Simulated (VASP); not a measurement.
# ErCl (P-6m2) in VASP: relaxation of shape and atoms at fixed volume with PBE

Aim: the relaxation of shape and atoms at fixed volume of ErCl with PBE.

Program: VASP 6.6.1. These are calculated values, not measurements. Logs are shortened: lines on timing, memory, paths and dates and some standing lists are left out, and cuts for length are marked.

### Step 1. The cell of the first run

Symmetry: P-6m2, No. 187, hexagonal system. The conventional cell has a = 3.476 Å, b = 3.476 Å, c = 4.388 Å, α = 90.00°, β = 90.00°, γ = 120.00°. Er (site symmetry -6m2) has 6 Cl at 2.97 Å and 6 Er at 3.48 Å within 3.9 Å. Within 3.9 Å of Cl (site symmetry -6m2) lie 6 Er at 2.97 Å and 6 Cl at 3.48 Å.

### Step 2. Relaxation of shape and atoms at fixed volume, PBE (22.96 Å³/atom)

File INCAR:

```
SYSTEM = ErCl
ALGO     = Normal         ! electronic algorithm
EDIFF    = 1E-7           ! SCF threshold, eV
EDIFFG   = -0.01          ! ionic threshold
ENCUT    = 500            ! plane-wave cutoff, eV
GGA      = PE             ! functional
GGA_COMPAT= .False.      
IBRION   = 2              ! ionic algorithm
ISIF     = 4              ! what is computed and relaxed
ISMEAR   = 0              ! smearing method
LASPH    = .True.         ! aspherical terms in the spheres
LCHARG   = .False.        ! write CHGCAR
LMAXMIX  = 6              ! l up to which the mixer works
LREAL    = .False.        ! projectors in reciprocal space
LWAVE    = .False.        ! write WAVECAR
NELM     = 200            ! most SCF steps
NELMIN   = 4            
NSW      = 50             ! ionic steps
PREC     = Accurate       ! precision mode
SIGMA    = 0.1            ! smearing width, eV
```

File KPOINTS:

```
k-points
0
Gamma
  18 18 14
  0 0 0
```

File POSCAR:

```
ErCl
1.0
    3.4760737944      0.0000000000      0.0000000000
   -1.7380368972      3.0103682114      0.0000000000
    0.0000000000      0.0000000000      4.3876007546
Er Cl
1 1
Direct
    0.0000000000      0.0000000000      0.5000000000
    0.6666666667      0.3333333333      0.0000000000
```

Potentials or basis: VASP PAW PBE potentials, release 64 (Er_3, Cl), 4f in core.

Run with:

```
> cat potpaw_PBE.64/Er_3/POTCAR potpaw_PBE.64/Cl/POTCAR > POTCAR
> mpirun -np 1 vasp_std > vasp.out
```

OUTCAR:

```text
SYSTEM = ErCl
   EDIFF = 1E-7
   EDIFFG = -0.01
   ENCUT = 500
   GGA = PE
   IBRION = 2
   ISIF = 4
   ISMEAR = 0
   LASPH = .True.
   LREAL = .False.
   NELM = 200
   NELMIN = 4
   NSW = 50
   PREC = Accurate

 ion  position               nearest neighbor table
   1  0.000  0.000  0.500-   2 2.97   2 2.97   2 2.97   2 2.97   2 2.97   2 2.97
   2  0.667  0.333  0.000-   1 2.97   1 2.97   1 2.97   1 2.97   1 2.97   1 2.97

  LATTYP: Found a hexagonal cell.
 ALAT       =     3.4760737944
 C/A-ratio  =     1.2622288864

  Lattice vectors:

 A1 = (   3.4760737944,   0.0000000000,   0.0000000000)
 A2 = (  -1.7380368972,   3.0103682114,   0.0000000000)
 A3 = (   0.0000000000,   0.0000000000,   4.3876007546)

Analysis of symmetry for initial positions (statically):
=====================================================================
 Subroutine PRICEL returns:
 Original cell was already a primitive cell.

 Routine SETGRP: Setting up the symmetry group for a
 hexagonal supercell.

 Subroutine GETGRP returns: Found 12 space group operations
 (whereof 12 operations were pure point group operations)
 out of a pool of 24 trial point group operations.

The static configuration has the point symmetry D_3h.

Analysis of symmetry for dynamics (positions and initial velocities):
=====================================================================
 Subroutine PRICEL returns:
 Original cell was already a primitive cell.

 Routine SETGRP: Setting up the symmetry group for a
 hexagonal supercell.

 Subroutine GETGRP returns: Found 12 space group operations
 (whereof 12 operations were pure point group operations)
 out of a pool of 24 trial point group operations.

The dynamic configuration has the point symmetry D_3h.

 Subroutine INISYM returns: Found 12 space group operations
 (whereof 12 operations are pure point group operations),
 and found     1 'primitive' translations

----------------------------------------------------------------------------------------

                                     Primitive cell

  volume of cell :      45.9130

  direct lattice vectors                    reciprocal lattice vectors
     3.476073794  0.000000000  0.000000000     0.287680889  0.166092639  0.000000000
    -1.738036897  3.010368211  0.000000000     0.000000000  0.332185278  0.000000000
     0.000000000  0.000000000  4.387600755     0.000000000  0.000000000  0.227914994

  length of vectors
     3.476073794  3.476073794  4.387600755     0.332185278  0.332185278  0.227914994

  position of ions in fractional coordinates (direct lattice)
     0.000000000  0.000000000  0.500000000
     0.666666667  0.333333333  0.000000000

  ion indices of the primitive-cell ions
   primitive index   ion index
                 1           1
                 2           2

----------------------------------------------------------------------------------------

 KPOINTS: k-points

Automatic generation of k-mesh.
 Grid dimensions read from file:
 generate k-points for:   18   18   14

 Generating k-lattice:

  Cartesian coordinates                     Fractional coordinates (reciprocal lattice)
     0.015982272  0.009227369  0.000000000     0.055555556 -0.000000000  0.000000000
     0.000000000  0.018454738  0.000000000     0.000000000  0.055555556  0.000000000
     0.000000000  0.000000000  0.016279642     0.000000000  0.000000000  0.071428571

  Length of vectors
     0.018454738  0.018454738  0.016279642

[... 61 lines left out ...]
   POTIM  = 0.5000    time-step for ionic-motion
   TEBEG  =    0.0;   TEEND  =   0.0 temperature during run
   PSTRESS=    0.0 pullay stress
   NELECT =      16.0000    total number of electrons
   NUPDOWN=      -1.0000    fix difference up-down
   EMIN   =  10.00;   EMAX   =-10.00  energy-range for DOS
   EFERMI =   0.00;   METHOD = LEGACY
   ISMEAR =     0;   SIGMA  =   0.10  broadening in eV -4-tet -1-fermi 0-gaus
   EFERMI_NEDOS =   21; number of points for ismear=-14 and -15
   IALGO  =     38    algorithm
   IMIX   =      4    mixing-type and parameters
     AMIX     =   0.40;   BMIX     =  1.00
     AMIX_MAG =   1.60;   BMIX_MAG =  1.00
  volume/ion in A,a.u.               =      22.96       154.92
  Fermi-wavevector in a.u.,A,eV,Ry     =   1.152045  2.177050 18.057769  1.327209
  Thomas-Fermi vector in A             =   2.288699
   LORBIT       =      0    0 simple, 1 ext, 2 COOP (PROOUT), +10 PAW based schemes
   GGA     = PE    functional components
   LHFCALC =     F    Hartree Fock is set to
   AEXX    =    0.0000 exact exchange contribution
   IVDW    =     0    specifies the selected vdW correction
   LEPSILON=     F    determine dielectric tensor
   LRPA    =     F    only Hartree local field effects (RPA)
 conjugate gradient relaxation of ions
 non-spin polarized calculation
 Gauss-broadening in eV      SIGMA  =   0.10
  energy-cutoff  :      500.00
  volume of cell :       45.91
 maximum number of plane-waves:      1191
 NGX is ok and might be reduce to    28
   NGX = 13   NGY = 13   NGZ = 15

--------------------------------------- Ionic step        1  -------------------------------------------

 number of electron      16.0000002 magnetization

 Free energy of the ion-electron system (eV)
  ---------------------------------------------------
  ext. energy  EPLUGINS =         0.00000000
  ---------------------------------------------------
  free energy    TOTEN  =        -8.77822221 eV

  energy without entropy =       -8.77709575  energy(sigma->0) =       -8.77765898

------------------------ aborting loop because EDIFF is reached ----------------------------------------

  FORCE on cell =-STRESS in cart. coord.  units (eV):
  Direction    XX          YY          ZZ          XY          YZ          ZX
  --------------------------------------------------------------------------------------
  -------------------------------------------------------------------------------------
  Total       -0.3860485     -0.3860485     -0.3001925      0.0000000      0.0000000      0.0000000
  in kB      -13.4715253    -13.4715253    -10.4755002      0.0000000      0.0000000      0.0000000
  external PRESSURE =     -12.4728502 kB  Pullay stress =       0.0000000 kB

 VOLUME and BASIS-vectors are now :
 -----------------------------------------------------------------------------
  energy-cutoff  :      500.00
  volume of cell :       45.91
      direct lattice vectors                 reciprocal lattice vectors
     3.476073794  0.000000000  0.000000000     0.287680889  0.166092639  0.000000000
    -1.738036897  3.010368211  0.000000000     0.000000000  0.332185278  0.000000000
     0.000000000  0.000000000  4.387600755     0.000000000  0.000000000  0.227914994

 POSITION                                       TOTAL-FORCE (eV/Angst)
 -----------------------------------------------------------------------------------
      0.00000      0.00000      2.19380        -0.000000      0.000000      0.000000
      1.73804      1.00346      0.00000         0.000000      0.000000      0.000000
 -----------------------------------------------------------------------------------
    total drift:                               -0.000000      0.000000      0.000000

  FREE ENERGIE OF THE ION-ELECTRON SYSTEM (eV)
  ---------------------------------------------------
  free  energy   TOTEN  =        -8.7782222111 eV

  energy  without entropy=       -8.7770957517  energy(sigma->0) =       -8.77765898

--------------------------------------- Ionic step        2  -------------------------------------------

 number of electron      16.0000002 magnetization

 Free energy of the ion-electron system (eV)
  ---------------------------------------------------
  ext. energy  EPLUGINS =         0.00000000
  ---------------------------------------------------
  free energy    TOTEN  =        -8.77830284 eV

  energy without entropy =       -8.77717041  energy(sigma->0) =       -8.77773662

 E-fermi :   5.8909     XC(G=0): -10.1477

 val. band max:        5.8703670204   @ k =   0.2222   0.2222   0.0714
 cond. band min:       5.8938667405   @ k =   0.3333   0.2778   0.0000
 fundamental gap:      0.0234997202
 Fermi energy:         5.8908779162

 k-point     1 :       0.0000    0.0000    0.0000
  band No.  band energies     occupation
      1     -20.1884      2.00000
      2     -19.5117      2.00000
      3     -19.5117      2.00000
      4     -12.8301      2.00000
      5      -0.9232      2.00000
      6       0.6543      2.00000
      7       0.6543      2.00000
      8       2.4264      2.00000
      9       6.2280      0.00000
     10       7.7602      0.00000
     11       7.7602      0.00000
     12       9.1115      0.00000
[... 331 lines left out ...]
 k-point    24 :       0.3889    0.1111    0.0000
  band No.  band energies     occupation
      1     -20.1030      2.00000
      2     -20.0048      2.00000
      3     -19.6661      2.00000
      4     -12.1197      2.00000
      5      -2.1770      2.00000
      6      -1.1106      2.00000
      7      -0.0917      2.00000
      8       4.6421      2.00000
      9       6.7402      0.00000
     10       7.2742      0.00000
     11       8.6128      0.00000
     12       8.7959      0.00000

 [... further k-points ...]

------------------------ aborting loop because EDIFF is reached ----------------------------------------

  FORCE on cell =-STRESS in cart. coord.  units (eV):
  Direction    XX          YY          ZZ          XY          YZ          ZX
  --------------------------------------------------------------------------------------
  -------------------------------------------------------------------------------------
  Total       -0.3607981     -0.3607981     -0.3313531      0.0000000      0.0000000     -0.0000000
  in kB      -12.5903893    -12.5903893    -11.5628756      0.0000000      0.0000000     -0.0000000
  external PRESSURE =     -12.2478847 kB  Pullay stress =       0.0000000 kB

 VOLUME and BASIS-vectors are now :
 -----------------------------------------------------------------------------
  energy-cutoff  :      500.00
  volume of cell :       45.91
      direct lattice vectors                 reciprocal lattice vectors
     3.473675845  0.000000000  0.000000000     0.287879481  0.166207296  0.000000000
    -1.736837923  3.008291527 -0.000000000     0.000000000  0.332414592  0.000000000
    -0.000000000  0.000000000  4.393660545    -0.000000000  0.000000000  0.227600651

 POSITION                                       TOTAL-FORCE (eV/Angst)
 -----------------------------------------------------------------------------------
      3.47368      0.00000      2.19683         0.000000      0.000000      0.000000
      1.73684      1.00276      0.00000        -0.000000     -0.000000     -0.000000
 -----------------------------------------------------------------------------------
    total drift:                               -0.000000      0.000000      0.000000

  FREE ENERGIE OF THE ION-ELECTRON SYSTEM (eV)
  ---------------------------------------------------
  free  energy   TOTEN  =        -8.7783028387 eV

  energy  without entropy=       -8.7771704089  energy(sigma->0) =       -8.77773662

 reached required accuracy - stopping structural energy minimisation
```

It took 85 s on 1 thread of Intel Xeon 6975P-C (Granite Rapids), shared host; peak memory 0.3 GiB.

Results:

```yaml
Free_energy: -8.7783 eV
Energy_gained_by_relaxing: 0.0 meV/atom
Ionic_steps: 2
Pressure_after_relaxing: -1.2 GPa
Band_gap_on_the_k_mesh: zero (bands 8 and 9 overlap by 0.12 eV)
```

Final structure:
```xyz
2
Lattice="3.4737 0.0000 0.0000 -1.7368 3.0083 0.0000 0.0000 0.0000 4.3937" Properties=species:S:1:pos:R:3 pbc="T T T"
Er    3.4737    0.0000    2.1968
Cl    1.7368    1.0028    0.0000
```

Levels at points of the mesh, in eV from the Fermi level:
```tsv
k point	band 6	band 7	band 8	band 9	band 10	band 11
(0.00, 0.00, 0.00)	-5.24	-5.24	-3.46	0.34	1.87	1.87
(0.50, 0.00, 0.00)	-7.02	-5.69	-1.62	1.52	1.53	2.03
(0.00, 0.00, 0.50)	-5.22	-5.22	-1.14	1.19	1.19	2.93
(0.50, 0.00, 0.50)	-7.10	-5.99	-1.31	0.96	1.78	3.94
```

Caveat: spin-orbit coupling is left out, which moves the levels of the heavy elements; the 4f electrons are frozen in the core, so they carry no moment and show no levels; the run has no spin polarisation.

The gap in the log of VASP goes by the Fermi energy; the results here count the filled bands.